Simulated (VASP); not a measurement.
# Pd (Fm-3m) in VASP: further runs

Runs on Pd. Level: PBE. Tasks: single point, relaxation of cell and atoms.

All numbers are computed with VASP 6.6.1; they aren't measurements. Logs are shortened: lines on timing, memory, paths and dates and some standing lists are left out, and cuts for length are marked.

**1. The cell of the first run**

The structure is cubic, space group Fm-3m (No. 225). Conventional cell: a = 3.942 Å, b = 3.942 Å, c = 3.942 Å, α = 90.00°, β = 90.00°, γ = 90.00°. Within 3.7 Å of Pd (site symmetry m-3m) lie 12 Pd at 2.79 Å.

**2. Single point, PBE**

The input, INCAR:

```
ALGO = Fast ; EDIFF = 1E-6
ENCUT = 520 ; GGA = PE
ISIF = 2 ; ISMEAR = 0
LASPH = True ; LCHARG = False
LREAL = False ; LWAVE = False
NBANDS = 11 ; NELM = 60
PREC = Accurate ; SIGMA = 0.1
```

The input, KPOINTS:

```
k-points
0
Gamma
  18 18 18
```

The input, POSCAR:

```
Pd
1.0
    0.0000000000      1.9710868340      1.9710868340
    1.9710868340      0.0000000000      1.9710868340
    1.9710868340      1.9710868340      0.0000000000
Pd
1
Direct
    0.0000000000      0.0000000000      0.0000000000
```

Potentials or basis: VASP PAW PBE potentials, release 64 (Pd).

Started as:

```
> cat potpaw_PBE.64/Pd/POTCAR > POTCAR
> mpirun -np 1 vasp_std > vasp.out
```

OUTCAR:

```text
EDIFF = 1E-6
   ENCUT = 520
   GGA = PE
   ISIF = 2
   ISMEAR = 0
   LASPH = True
   LREAL = False
   NELM = 60
   PREC = Accurate

 ion  position               nearest neighbor table
   1  0.000  0.000  0.000-

  LATTYP: Found a face centered cubic cell.
 ALAT       =     3.9421736680

  Lattice vectors:

 A1 = (   0.0000000000,   1.9710868340,   1.9710868340)
 A2 = (   1.9710868340,   0.0000000000,   1.9710868340)
 A3 = (   1.9710868340,   1.9710868340,   0.0000000000)

Analysis of symmetry for initial positions (statically):
=====================================================================
 Subroutine PRICEL returns:
 Original cell was already a primitive cell.

 Routine SETGRP: Setting up the symmetry group for a
 face centered cubic supercell.

 Subroutine GETGRP returns: Found 48 space group operations
 (whereof 48 operations were pure point group operations)
 out of a pool of 48 trial point group operations.

The static configuration has the point symmetry O_h .

Analysis of symmetry for dynamics (positions and initial velocities):
=====================================================================
 Subroutine PRICEL returns:
 Original cell was already a primitive cell.

 Routine SETGRP: Setting up the symmetry group for a
 face centered cubic supercell.

 Subroutine GETGRP returns: Found 48 space group operations
 (whereof 48 operations were pure point group operations)
 out of a pool of 48 trial point group operations.

The dynamic configuration has the point symmetry O_h .

 Subroutine INISYM returns: Found 48 space group operations
 (whereof 48 operations are pure point group operations),
 and found     1 'primitive' translations

----------------------------------------------------------------------------------------

                                     Primitive cell

  volume of cell :      15.3161

  direct lattice vectors                    reciprocal lattice vectors
     0.000000000  1.971086834  1.971086834    -0.253667160  0.253667160  0.253667160
     1.971086834  0.000000000  1.971086834     0.253667160 -0.253667160  0.253667160
     1.971086834  1.971086834  0.000000000     0.253667160  0.253667160 -0.253667160

  length of vectors
     2.787537733  2.787537733  2.787537733     0.439364410  0.439364410  0.439364410

  position of ions in fractional coordinates (direct lattice)
     0.000000000  0.000000000  0.000000000

  ion indices of the primitive-cell ions
   primitive index   ion index
                 1           1
[... 79 lines left out ...]
   ISYM   =      2    0-nonsym 1-usesym 2-fastsym
   POTIM  = 0.5000    time-step for ionic-motion
   TEBEG  =    0.0;   TEEND  =   0.0 temperature during run
   PSTRESS=    0.0 pullay stress
   NELECT =      10.0000    total number of electrons
   NUPDOWN=      -1.0000    fix difference up-down
   EMIN   =  10.00;   EMAX   =-10.00  energy-range for DOS
   EFERMI =   0.00;   METHOD = LEGACY
   ISMEAR =     0;   SIGMA  =   0.10  broadening in eV -4-tet -1-fermi 0-gaus
   EFERMI_NEDOS =   21; number of points for ismear=-14 and -15
   IALGO  =     68    algorithm
   IMIX   =      4    mixing-type and parameters
     AMIX     =   0.40;   BMIX     =  1.00
     AMIX_MAG =   1.60;   BMIX_MAG =  1.00
  volume/ion in A,a.u.               =      15.32       103.36
  Fermi-wavevector in a.u.,A,eV,Ry     =   1.420231  2.683848 27.443725  2.017057
  Thomas-Fermi vector in A             =   2.541168
   LORBIT       =      0    0 simple, 1 ext, 2 COOP (PROOUT), +10 PAW based schemes
   GGA     = PE    functional components
   LHFCALC =     F    Hartree Fock is set to
   AEXX    =    0.0000 exact exchange contribution
   IVDW    =     0    specifies the selected vdW correction
   LEPSILON=     F    determine dielectric tensor
   LRPA    =     F    only Hartree local field effects (RPA)
 non-spin polarized calculation
 RMM-DIIS sequential band-by-band and
 Gauss-broadening in eV      SIGMA  =   0.10
  energy-cutoff  :      520.00
  volume of cell :       15.32
 maximum number of plane-waves:       424
 NGX is ok and might be reduce to    24
   NGX = 11   NGY = 11   NGZ = 11

 number of electron      10.0000000 magnetization

 Free energy of the ion-electron system (eV)
  ---------------------------------------------------
  ext. energy  EPLUGINS =         0.00000000
  ---------------------------------------------------
  free energy    TOTEN  =        -5.22597510 eV

  energy without entropy =       -5.21374536  energy(sigma->0) =       -5.21986023

 E-fermi :   9.1538     XC(G=0): -12.9511

 val. band max:        9.1524301039   @ k =  -0.4444   0.3889   0.1111
 cond. band min:       9.1597970096   @ k =  -0.3889   0.3889   0.0556
 fundamental gap:      0.0073669057
 Fermi energy:         9.1538063531

 k-point     1 :       0.0000    0.0000    0.0000
  band No.  band energies     occupation
      1       2.3084      2.00000
      2       6.4862      2.00000
      3       6.4862      2.00000
      4       6.4862      2.00000
      5       8.0003      2.00000
      6       8.0003      2.00000
      7      26.3276      0.00000
      8      30.8911      0.00000
      9      30.8911      0.00000
     10      30.8911      0.00000
     11      35.9576      0.00000
[... 309 lines left out ...]
 k-point    24 :      -0.2222    0.0556    0.0000
  band No.  band energies     occupation
      1       3.9798      2.00000
      2       6.2813      2.00000
      3       6.7946      2.00000
      4       6.8258      2.00000
      5       7.8923      2.00000
      6       8.3859      2.00000
      7      23.7750      0.00000
      8      27.2647      0.00000
      9      30.9171      0.00000
     10      33.3863      0.00000
     11      33.6943      0.00000

 [... further k-points ...]

------------------------ aborting loop because EDIFF is reached ----------------------------------------

  FORCE on cell =-STRESS in cart. coord.  units (eV):
  Direction    XX          YY          ZZ          XY          YZ          ZX
  --------------------------------------------------------------------------------------
  -------------------------------------------------------------------------------------
  Total       -0.0187951     -0.0187951     -0.0187951      0.0000000     -0.0000000      0.0000000
  in kB       -1.9661088     -1.9661088     -1.9661088      0.0000000     -0.0000000      0.0000000
  external PRESSURE =      -1.9661088 kB  Pullay stress =       0.0000000 kB

 VOLUME and BASIS-vectors are now :
 -----------------------------------------------------------------------------
  energy-cutoff  :      520.00
  volume of cell :       15.32
      direct lattice vectors                 reciprocal lattice vectors
     0.000000000  1.971086834  1.971086834    -0.253667160  0.253667160  0.253667160
     1.971086834  0.000000000  1.971086834     0.253667160 -0.253667160  0.253667160
     1.971086834  1.971086834  0.000000000     0.253667160  0.253667160 -0.253667160

 POSITION                                       TOTAL-FORCE (eV/Angst)
 -----------------------------------------------------------------------------------
      0.00000      0.00000      0.00000         0.000000      0.000000      0.000000
 -----------------------------------------------------------------------------------
    total drift:                               -0.000000      0.000000     -0.000000

  FREE ENERGIE OF THE ION-ELECTRON SYSTEM (eV)
  ---------------------------------------------------
  free  energy   TOTEN  =        -5.2259751046 eV

  energy  without entropy=       -5.2137453621  energy(sigma->0) =       -5.21986023
```

OSZICAR:

```text
N       E                     dE             d eps       ncg     rms          rms(c)
DAV:   1     0.423175097922E+02    0.42318E+02   -0.52250E+03  4306   0.853E+02
DAV:   2    -0.491730670014E+01   -0.47235E+02   -0.45863E+02  4881   0.181E+02
DAV:   3    -0.549301020965E+01   -0.57570E+00   -0.57309E+00  5153   0.211E+01
DAV:   4    -0.549575265007E+01   -0.27424E-02   -0.27421E-02  5140   0.156E+00
DAV:   5    -0.549578479184E+01   -0.32142E-04   -0.32142E-04  5674   0.147E-01    0.696E+00
RMM:   6    -0.523742836008E+01    0.25836E+00   -0.37206E-01  4479   0.564E+00    0.338E+00
RMM:   7    -0.522911735144E+01    0.83110E-02   -0.68913E-03  5007   0.956E-01    0.184E+00
RMM:   8    -0.522597743801E+01    0.31399E-02   -0.87841E-04  4997   0.269E-01    0.942E-02
RMM:   9    -0.522596889077E+01    0.85472E-05   -0.10865E-04  5609   0.895E-02    0.258E-02
RMM:  10    -0.522597438196E+01   -0.54912E-05   -0.27932E-05  5434   0.399E-02    0.389E-03
RMM:  11    -0.522597510457E+01   -0.72261E-06   -0.92704E-06  5363   0.205E-02
   1 F= -.52259751E+01 E0= -.52198602E+01  d E =-.122297E-01
```

stdout:

```text
POSCAR found type information on POSCAR Pd
 POSCAR found :  1 types and       1 ions
 scaLAPACK will be used
 LDA part: xc-table for (Slater+PW92), standard interpolation
 POSCAR, INCAR and KPOINTS ok, starting setup
 FFT: planning ... GRIDC
 FFT: planning ... GRID_SOFT
 FFT: planning ... GRID
 WAVECAR not read
 entering main loop
```

Run time: 13 s. Hardware: 1 thread of Intel Xeon Platinum 8559C (Emerald Rapids), shared host; peak memory 0.16 GiB.

Results:

```yaml
Free_energy: -5.2260 eV
Pressure: -0.2 GPa
Band_gap_on_the_k_mesh: zero (band 5 reaches 9.43 eV, above the bottom of band 6 at 7.94 eV)
```

Levels at points of the mesh, in eV from the Fermi level:
| k point | band 3 | band 4 | band 5 | band 6 | band 7 | band 8 |
| --- | --- | --- | --- | --- | --- | --- |
| (0.00, 0.00, 0.00) | -2.67 | -2.67 | -1.15 | -1.15 | 17.17 | 21.74 |
| (0.50, 0.00, 0.00) | -2.71 | -0.02 | -0.02 | 1.10 | 7.03 | 16.52 |
| (0.50, 0.50, 0.00) | -0.05 | 0.27 | 0.27 | 3.36 | 10.39 | 13.01 |

[end of part 1 of 3]
